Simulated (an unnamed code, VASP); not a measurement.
WC in VASP and in the unnamed code

Contents of POSCAR:

```
WC
1.0
    2.9120947902      0.0000000000      0.0000000000
   -1.4560473951      2.5219480665      0.0000000000
    0.0000000000      0.0000000000      2.7511139563
W C
1 1
Direct
    0.0000000000      0.0000000000      0.0000000000
    0.6666666667      0.3333333333      0.5000000000
```

File INCAR.step1:

```
SYSTEM = WC
PREC = Accurate
ENCUT = 520
ISMEAR = 0
SIGMA = 0.15
LREAL = .FALSE.
LASPH = .TRUE.
NELM = 60
NBANDS = 16
GGA = PE
ALGO = Normal
EDIFF = 1E-4
LWAVE = .TRUE.
LCHARG = .FALSE.
```

INCAR.step2

```
SYSTEM = WC
PREC = Accurate
ENCUT = 520
EDIFF = 1E-6
ISMEAR = 0
SIGMA = 0.15
LREAL = .FALSE.
LASPH = .TRUE.
NELM = 60
ALGO = Normal
ISIF = 2
LWAVE = .FALSE.
LCHARG = .FALSE.
METAGGA = R2SCAN
LMIXTAU = .TRUE.
NBANDS = 16
ISTART = 1
```

File KPOINTS:

```
regular mesh
0
G
  24 24 22
  0 0 0
```

Input for the unnamed code:

```yaml
crystal:
  lattice:
    - [2.9120947902, 0.0, 0.0]
    - [-1.4560473951, 2.5219480665, 0.0]
    - [0.0, 0.0, 2.7511139563]
  atoms:
    - { symbol: W, position: [0.0, 0.0, 0.0] }
    - { symbol: C, position: [0.6666666667, 0.3333333333, 0.5] }
basis:
  ecutwfc: 500
kpoints:
  mp_grid: { grid: [24, 24, 22] }
hamiltonian:
  xc: r2scan
scf:
  occupations: { method: gaussian, width: 0.15 }
output:
  forces: true
  stress: true
  eigenvalues: true
```

Change from the starting cell: strain -0.0300 x Voigt [0, 0, 1, 0, 0, 0], atoms carried along.

Alike in both runs: task single point; functional r2SCAN; k mesh 24 × 24 × 22; occupations gaussian, width 0.15 eV; no spin polarisation.

```csv
,VASP,unnamed code
version,VASP 6.6.1,unnamed code
potentials or method,"VASP PAW PBE potentials, release 64 (W_sv, C)","scalar-relativistic, plane waves, PAW"
plane-wave cutoff (eV),520,500
valence electrons in the cell,18,18
```

VASP gave:

- gap on the k mesh at the Fermi level (eV): none
- pressure (GPa): 17.1
- traceless stress, the component that is largest in VASP (GPa): 18.14

Question: Estimate the unnamed code's values.

Answer: gap on the k mesh at the Fermi level (eV): none; pressure (GPa): 14.9; traceless stress, the component that is largest in VASP (GPa): 17.81.

VASP's potentials were made for PBE, not for r2SCAN. A gap of «none» marks a metal or a gap that the smearing closes. The functional is the same, so the differences come from potentials, cutoffs and numerics.

Neither program's run includes spin-orbit coupling.

Cost of the runs:

|  | VASP | unnamed code |
| --- | --- | --- |
| wall time | not given | 43 s |
| run on | 1 core | 1 thread |
| processor | Intel Xeon 6975P-C (Granite Rapids) | Arm Neoverse V1 |
| launch command | `mpirun -np 1 vasp_std > vasp.out` | `dft run input.yaml --threads 1 --pin off --max-ram 2560MiB --backend cpu --events-out ev --progress --plain --runs-dir out` |

Each run was timed once on a shared host, so it is rough. A run may also have computed things that aren't shown. The unnamed code was a development build. These times show the scale of the cost.
